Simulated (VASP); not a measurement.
# Sn23O47 (a cell with a defect) in VASP: single point with PBEsol

Aim: the single point of Sn23O47 (a cell with a defect) with PBEsol.

Everything below comes from runs of VASP 6.6.1. Logs are shortened: lines on timing, memory, paths and dates and some standing lists are left out, and cuts for length are marked.

### Step 1. The cell of the first run

The cell holds a defect, 70 atoms: a = 9.538 Å, b = 9.538 Å, c = 9.636 Å, α = 90.00°, β = 90.00°, γ = 90.00°.

### Step 2. Single point, PBEsol

Input file INCAR:

```
SYSTEM = Sn23O47
ALGO     = Normal         ! electronic algorithm
EDIFF    = 1E-6           ! SCF threshold, eV
ENCUT    = 520            ! plane-wave cutoff, eV
GGA      = PS             ! functional
ISIF     = 2              ! what is computed and relaxed
ISMEAR   = -1             ! smearing method
ISYM     = 0            
LASPH    = .True.         ! aspherical terms in the spheres
LCHARG   = .False.        ! write CHGCAR
LREAL    = Auto         
LWAVE    = .False.        ! write WAVECAR
NBANDS   = 343            ! bands
NCORE    = 4            
NELM     = 80             ! most SCF steps
PREC     = Accurate       ! precision mode
SIGMA    = 0.05           ! smearing width, eV
```

Input file KPOINTS:

```
Automatic mesh
0
Gamma
  1 1 1
  0.25 0.25 0.25
```

Input file POSCAR:

```
Sn23O47
1.0
    9.5380920000      0.0000000000      0.0000000000
    0.0000000000      9.5380920000      0.0000000000
    0.0000000000      0.0000000000      9.6363030000
Sn O
23 47
Direct
    0.9983270000      0.9988260000      0.9999170000
    0.9987840000      0.0006230000      0.3332210000
    0.9984010000      0.9995160000      0.6665680000
    0.0019340000      0.5015050000      0.0009440000
    0.9821460000      0.4813910000      0.3331400000
    0.0017650000      0.5011350000      0.6653000000
    0.5037370000      0.0030130000      0.9976470000
    0.4985790000      0.9978330000      0.3332630000
    0.5035780000      0.0030430000      0.6688110000
    0.4973480000      0.4999840000      0.0068730000
    0.4980700000      0.5002440000      0.6596840000
    0.2540010000      0.2517020000      0.1696680000
    0.2546150000      0.2523430000      0.4964780000
    0.2480300000      0.2480850000      0.8334310000
    0.2645510000      0.7614990000      0.1519290000
    0.2645260000      0.7621420000      0.5146480000
    0.2484160000      0.7463330000      0.8332710000
    0.7422340000      0.2456120000      0.1646760000
    0.7422160000      0.2462530000      0.5019260000
    0.7525300000      0.2577980000      0.8332400000
    0.7464190000      0.7469500000      0.1701040000
    0.7470570000      0.7476440000      0.4963540000
    0.7499010000      0.7482350000      0.8330480000
    0.1524380000      0.1525930000      0.0030950000
    0.1489100000      0.1513150000      0.3333600000
    0.1526090000      0.1531430000      0.6632540000
    0.1487220000      0.6587990000      0.9996570000
    0.1485910000      0.6588460000      0.6667620000
    0.6594120000      0.1476540000      0.9949540000
    0.6542020000      0.1434890000      0.3332780000
    0.6593340000      0.1476770000      0.6714690000
    0.6550600000      0.6510280000      0.0005100000
    0.6566460000      0.6503170000      0.3336300000
    0.6556990000      0.6508030000      0.6653130000
    0.3433170000      0.3463740000      0.9994880000
    0.3482860000      0.3441680000      0.3326760000
    0.3434930000      0.3465940000      0.6673790000
    0.3454300000      0.8586000000      0.9881470000
    0.3337880000      0.8450470000      0.3332760000
    0.3456130000      0.8584800000      0.6785040000
    0.8520780000      0.3467450000      0.0031090000
    0.8422590000      0.3322160000      0.3333070000
    0.8519210000      0.3466890000      0.6634390000
    0.8456380000      0.8447040000      0.0020300000
    0.8463810000      0.8522840000      0.3329910000
    0.8457090000      0.8451990000      0.6644660000
    0.1008700000      0.4106300000      0.1717920000
    0.1010760000      0.4105030000      0.4944360000
    0.0983350000      0.4053790000      0.8331630000
    0.0968570000      0.8947700000      0.1684490000
    0.0966330000      0.8947960000      0.4981200000
    0.0946910000      0.9022840000      0.8331070000
    0.5996100000      0.3976810000      0.1579410000
    0.5950260000      0.3940610000      0.5081190000
    0.5955900000      0.4047550000      0.8333030000
    0.5896540000      0.8983130000      0.1659040000
    0.5892830000      0.8982320000      0.5006870000
    0.5977150000      0.9013300000      0.8331890000
    0.4013910000      0.0911940000      0.1659480000
    0.4010430000      0.0911770000      0.5004470000
    0.4077500000      0.1028210000      0.8331950000
    0.3929650000      0.6016910000      0.1611110000
    0.3894300000      0.5992500000      0.5059420000
    0.4031730000      0.5969220000      0.8331060000
    0.9022580000      0.0959910000      0.1650640000
    0.9019710000      0.0959010000      0.5013300000
    0.9042840000      0.0996490000      0.8333220000
    0.9132670000      0.6021960000      0.1726210000
    0.9138140000      0.6023820000      0.4936750000
    0.9038890000      0.5958220000      0.8331540000
```

Potentials or basis: VASP PAW PBE potentials, release 64 (Sn_d, O).

Command:

```sh
cat potpaw_PBE.64/Sn_d/POTCAR potpaw_PBE.64/O/POTCAR > POTCAR
mpirun -np 4 vasp_std > vasp.out
```

OUTCAR:

```text
SYSTEM = Sn23O47
   EDIFF = 1E-6
   ENCUT = 520
   GGA = PS
   ISIF = 2
   ISMEAR = -1
   ISYM = 0
   LASPH = .True.
   LREAL = Auto
   NELM = 80
   PREC = Accurate

 ion  position               nearest neighbor table
   1  0.998  0.999  1.000-  65 2.06  52 2.07  44 2.07  67 2.08  24 2.08  50 2.12   2 3.21   3 3.21
                            15 3.70  14 3.73  23 3.73  18 3.75  17 3.75
   2  0.999  0.001  0.333-  45 2.03  25 2.03  65 2.07  66 2.07  51 2.10  50 2.10   1 3.21   3 3.21
                            22 3.75  18 3.75  21 3.76  19 3.76
   3  0.998  1.000  0.667-  66 2.06  52 2.07  46 2.07  67 2.07  26 2.08  51 2.12   2 3.21   1 3.21
                            16 3.70  14 3.72  23 3.73  19 3.75  17 3.75
   4  0.002  0.502  0.001-  27 2.05  41 2.05  70 2.07  49 2.07  47 2.09  68 2.09   5 3.21   6 3.23
                            17 3.69  20 3.70  23 3.73  14 3.74  21 3.75  12 3.76
   5  0.982  0.481  0.333-  42 1.95  69 2.04  68 2.04  47 2.04  48 2.04   6 3.21   4 3.21  19 3.59
                            18 3.60  21 3.73  22 3.74  13 3.74  12 3.74
   6  0.002  0.501  0.665-  43 2.05  28 2.06  49 2.07  70 2.07  48 2.09  69 2.09   5 3.21   4 3.23
                            17 3.69  20 3.70  23 3.73  14 3.74  22 3.75  13 3.75
   7  0.504  0.003  0.998-  29 2.03  38 2.05  58 2.06  61 2.06  59 2.07  56 2.07   9 3.17   8 3.23
                            15 3.57  18 3.62  14 3.73  23 3.73  20 3.75  12 3.75  21 3.75
   8  0.499  0.998  0.333-  30 2.03  59 2.06  60 2.06  57 2.06  56 2.06  39 2.14   9 3.23   7 3.23
                            16 3.62  15 3.62  18 3.69  19 3.70  13 3.71  22 3.71  21 3.71  12 3.71
   9  0.504  0.003  0.669-  31 2.03  40 2.04  61 2.06  58 2.06  57 2.07  60 2.07   7 3.17   8 3.23
                            16 3.56  19 3.63  14 3.73  23 3.73  13 3.75  20 3.75  22 3.75
  10  0.497  0.500  0.007-  53 2.01  62 2.04  35 2.08  32 2.08  64 2.11  55 2.12  11 3.35  15 3.62
                            12 3.67  18 3.70  21 3.70  17 3.74  20 3.75
  11  0.498  0.500  0.660-  54 2.00  63 2.04  34 2.08  37 2.08  64 2.11  55 2.12  10 3.35  16 3.63
                            13 3.67  19 3.69  22 3.70  17 3.74  20 3.75
  12  0.254  0.252  0.170-  36 2.01  35 2.06  59 2.08  24 2.10  25 2.10  47 2.11  13 3.15  14 3.24
                            10 3.67   8 3.71   5 3.74   7 3.75   4 3.76
  13  0.255  0.252  0.496-  36 2.01  37 2.06  60 2.08  25 2.10  48 2.10  26 2.10  12 3.15  14 3.25
                            11 3.67   8 3.71   5 3.74   9 3.75   6 3.75
  14  0.248  0.248  0.833-  61 2.06  35 2.07  37 2.07  49 2.07  24 2.08  26 2.08  12 3.24  13 3.25
                             3 3.72   1 3.73   7 3.73   9 3.73   4 3.74   6 3.74
  15  0.265  0.761  0.152-  62 1.96  38 1.99  39 2.03  50 2.05  27 2.08  17 3.08  16 3.50   7 3.57
                            10 3.62   8 3.62   1 3.70
  16  0.265  0.762  0.515-  63 1.96  40 1.98  39 2.03  51 2.05  28 2.08  17 3.08  15 3.50   9 3.56
                             8 3.62  11 3.63   3 3.70
  17  0.248  0.746  0.833-  27 2.04  28 2.04  64 2.05  40 2.06  38 2.06  52 2.09  16 3.08  15 3.08
                             4 3.69   6 3.69  10 3.74  11 3.74   1 3.75   3 3.75
  18  0.742  0.246  0.165-  53 1.99  29 2.04  42 2.06  30 2.07  65 2.09  41 2.11  20 3.20  19 3.25
[... 44 lines left out ...]
  57  0.589  0.898  0.501-   8 2.06   9 2.07  22 2.08
  58  0.598  0.901  0.833-  23 2.06   7 2.06   9 2.06
  59  0.401  0.091  0.166-   8 2.06   7 2.07  12 2.08
  60  0.401  0.091  0.500-   8 2.06   9 2.07  13 2.08
  61  0.408  0.103  0.833-  14 2.06   9 2.06   7 2.06
  62  0.393  0.602  0.161-  15 1.96  10 2.04
  63  0.389  0.599  0.506-  16 1.96  11 2.04
  64  0.403  0.597  0.833-  17 2.05  11 2.11  10 2.11
  65  0.902  0.096  0.165-   1 2.06   2 2.07  18 2.09
  66  0.902  0.096  0.501-   3 2.06   2 2.07  19 2.09
  67  0.904  0.100  0.833-   3 2.07   1 2.08  20 2.09
  68  0.913  0.602  0.173-   5 2.04   4 2.09  21 2.11
  69  0.914  0.602  0.494-   5 2.04   6 2.09  22 2.11
  70  0.904  0.596  0.833-  23 2.07   4 2.07   6 2.07

IMPORTANT INFORMATION: All symmetrisations will be switched off!
NOSYMM: (Re-)initialisation of all symmetry stuff for point group C_1.

----------------------------------------------------------------------------------------

                                     Primitive cell

  volume of cell :     876.6646

  direct lattice vectors                    reciprocal lattice vectors
     9.538092000  0.000000000  0.000000000     0.104842771  0.000000000  0.000000000
     0.000000000  9.538092000  0.000000000     0.000000000  0.104842771  0.000000000
     0.000000000  0.000000000  9.636303000     0.000000000  0.000000000  0.103774238

  length of vectors
[... 186 lines left out ...]
   NGXF,Y,Z  is equivalent  to a cutoff of  25.10, 25.10, 24.84 a.u.
 SYSTEM =  Sn23O47
   PREC   = accura    normal or accurate (medium, high low for compatibility)
   ISTART =      0    job   : 0-new  1-cont  2-samecut
   ICHARG =      2    charge: 1-file 2-atom 10-const
   ISPIN  =      1    spin polarized calculation?
   LNONCOLLINEAR =      F non collinear calculations
   LSORBIT =      F    spin-orbit coupling
   LASPH  =      T    aspherical Exc in radial PAW
   ENCUT  =  520.0 eV  38.22 Ry    6.18 a.u.  17.73 17.73 17.92*2*pi/ulx,y,z
   NELM   =     80;   NELMIN=  2; NELMDL= -5     # of ELM steps
   EDIFF  = 0.1E-05   stopping-criterion for ELM
   LREAL  =      T    real-space projection
   EDIFFG = 0.1E-04   stopping-criterion for IOM
   NSW    =      0    number of steps for IOM
   IBRION =     -1    ionic relax: 0-MD 1-quasi-New 2-CG
   NFREE  =      0    steps in history (QN), initial steepest desc. (CG)
   ISIF   =      2    stress and relaxation
   ISYM   =      0    0-nonsym 1-usesym 2-fastsym
   POTIM  = 0.5000    time-step for ionic-motion
   TEBEG  =    0.0;   TEEND  =   0.0 temperature during run
   PSTRESS=    0.0 pullay stress
   NELECT =     604.0000    total number of electrons
   NUPDOWN=      -1.0000    fix difference up-down
   EMIN   =  10.00;   EMAX   =-10.00  energy-range for DOS
   EFERMI =   0.00;   METHOD = LEGACY
   ISMEAR =    -1;   SIGMA  =   0.05  broadening in eV -4-tet -1-fermi 0-gaus
   EFERMI_NEDOS =   21; number of points for ismear=-14 and -15
   IALGO  =     38    algorithm
   IMIX   =      4    mixing-type and parameters
     AMIX     =   0.40;   BMIX     =  1.00
     AMIX_MAG =   1.60;   BMIX_MAG =  1.00
  volume/ion in A,a.u.               =      12.52        84.51
  Fermi-wavevector in a.u.,A,eV,Ry     =   1.445915  2.732382 28.445281  2.090669
  Thomas-Fermi vector in A             =   2.564043
   LORBIT       =      0    0 simple, 1 ext, 2 COOP (PROOUT), +10 PAW based schemes
   GGA     = PS    functional components
   LHFCALC =     F    Hartree Fock is set to
   AEXX    =    0.0000 exact exchange contribution
   IVDW    =     0    specifies the selected vdW correction
   LEPSILON=     F    determine dielectric tensor
   LRPA    =     F    only Hartree local field effects (RPA)
 non-spin polarized calculation
  energy-cutoff  :      520.00
  volume of cell :      876.66
 maximum number of plane-waves:     23594
 NGX is ok and might be reduce to    70

 number of electron     603.9999979 magnetization

 Free energy of the ion-electron system (eV)
  ---------------------------------------------------
  ext. energy  EPLUGINS =         0.00000000
  ---------------------------------------------------
  free energy    TOTEN  =      -452.71746998 eV

  energy without entropy =     -452.52512440  energy(sigma->0) =     -452.62129719

 E-fermi :   5.2928     XC(G=0): -11.2115

 val. band max:        5.2387672503   @ k =   0.2500   0.2500   0.2500
 cond. band min:       5.3075924124   @ k =  -0.2500  -0.2500   0.2500
 fundamental gap:      0.0688251622
 Fermi energy:         5.2928281680

 k-point     1 :       0.2500    0.2500    0.2500
  band No.  band energies     occupation
      1     -15.9375      2.00000
      2     -15.8715      2.00000
      3     -15.8270      2.00000
      4     -15.7748      2.00000
      5     -15.7149      2.00000
      6     -15.6102      2.00000
[... 1257 lines left out ...]
    313      10.0177      0.00000
    314      10.1574      0.00000
 [bands above 314 left out]

------------------------ aborting loop because EDIFF is reached ----------------------------------------

  FORCE on cell =-STRESS in cart. coord.  units (eV):
  Direction    XX          YY          ZZ          XY          YZ          ZX
  --------------------------------------------------------------------------------------
  -------------------------------------------------------------------------------------
  Total        7.0408347      7.9226083      8.7062309      7.2539981      0.0260842     -0.0766901
  in kB       12.8677102     14.4792247     15.9113600     13.2572840      0.0476710     -0.1401575
  external PRESSURE =      14.4194316 kB  Pullay stress =       0.0000000 kB

 VOLUME and BASIS-vectors are now :
 -----------------------------------------------------------------------------
  energy-cutoff  :      520.00
  volume of cell :      876.66
      direct lattice vectors                 reciprocal lattice vectors
     9.538092000  0.000000000  0.000000000     0.104842771  0.000000000  0.000000000
     0.000000000  9.538092000  0.000000000     0.000000000  0.104842771  0.000000000
     0.000000000  0.000000000  9.636303000     0.000000000  0.000000000  0.103774238

 POSITION                                       TOTAL-FORCE (eV/Angst)
 -----------------------------------------------------------------------------------
      9.52213      9.52689      9.63550        -0.031845      0.012839     -0.036454
      9.52649      0.00594      3.21102        -0.028562      0.019182      0.008371
      9.52284      9.53348      6.42325        -0.004447      0.012063      0.021477
      0.01845      4.78340      0.00910        -0.045752     -0.030167     -0.013333
      9.36780      4.59155      3.21024        -0.019487     -0.013955     -0.001862
      0.01683      4.77987      6.41103         0.037146      0.021730      0.023633
[... 62 lines left out ...]
      8.71604      5.74557      4.75720        -0.029763      0.029973      0.002052
      8.62138      5.68301      8.02852        -0.015532      0.015571     -0.010103
 -----------------------------------------------------------------------------------
    total drift:                               -0.023066     -0.033645     -0.000489

  FREE ENERGIE OF THE ION-ELECTRON SYSTEM (eV)
  ---------------------------------------------------
  free  energy   TOTEN  =      -452.7174699825 eV

  energy  without entropy=     -452.5251244029  energy(sigma->0) =     -452.62129719
```

It took 31 min on 4 MPI ranks of Oxide Virtual Turin-like, shared host; peak memory 0.39 GiB.

Results:

```yaml
Free_energy: -452.7175 eV
Pressure: 1.4 GPa
Largest_force: 0.114 eV/Å
Band_gap_on_the_k_mesh: 0.07 eV
```

Forces in eV/Å, atoms in the order of the input:
```
Sn  -0.032  0.013 -0.036
Sn  -0.029  0.019  0.008
Sn  -0.004  0.012  0.021
Sn  -0.046 -0.030 -0.013
Sn  -0.019 -0.014 -0.002
Sn   0.037  0.022  0.024
Sn  -0.005 -0.022 -0.032
Sn   0.010  0.005 -0.007
Sn   0.011  0.026  0.030
Sn   0.027  0.033 -0.034
Sn  -0.085 -0.005  0.024
Sn   0.011  0.008 -0.038
Sn   0.029  0.028  0.106
Sn   0.008  0.001 -0.063
Sn   0.013  0.038  0.003
Sn  -0.004 -0.028 -0.005
Sn   0.001  0.029 -0.018
Sn   0.062 -0.010  0.031
Sn   0.026 -0.064 -0.056
Sn   0.038 -0.045  0.022
Sn  -0.030 -0.007 -0.078
Sn  -0.012  0.008  0.047
Sn  -0.020 -0.006  0.031
O   -0.007  0.003  0.029
O    0.041  0.027 -0.008
O   -0.020 -0.013 -0.025
O    0.014  0.001  0.040
O    0.000  0.009 -0.016
O    0.000  0.012  0.002
O    0.008 -0.003 -0.002
O    0.021  0.010  0.011
O    0.008  0.000  0.007
O    0.023 -0.007  0.009
O   -0.014 -0.019 -0.008
O    0.013  0.012  0.009
O    0.014 -0.010 -0.005
O   -0.008 -0.007  0.001
O   -0.008  0.008 -0.009
O   -0.015  0.002 -0.001
O    0.002  0.010  0.005
O    0.004 -0.018 -0.007
O    0.000 -0.010  0.008
O   -0.012  0.003 -0.023
O    0.015  0.012  0.021
O   -0.035 -0.043  0.005
O    0.004 -0.001 -0.024
O    0.053 -0.015 -0.004
O    0.017 -0.003  0.001
O    0.012 -0.016  0.011
O    0.004 -0.020  0.029
O   -0.005 -0.004 -0.031
O    0.020 -0.016  0.005
O   -0.066  0.012 -0.017
O    0.023  0.041  0.014
O    0.000  0.001 -0.002
O   -0.001 -0.017 -0.007
O    0.018 -0.038  0.002
O    0.017 -0.014 -0.005
O   -0.034  0.036  0.002
O   -0.019  0.013 -0.003
O   -0.017  0.028  0.015
O   -0.046 -0.053  0.027
O    0.012 -0.006 -0.025
O    0.008 -0.005  0.012
O    0.015 -0.007  0.021
O    0.005  0.007 -0.023
O   -0.009  0.017  0.002
O    0.003  0.026  0.000
O   -0.030  0.030  0.002
O   -0.016  0.016 -0.010
```

Caveat: the PAW data sets were made with another functional, which shifts forces and pressure a little; spin-orbit coupling is left out, which moves the levels of the heavy elements.
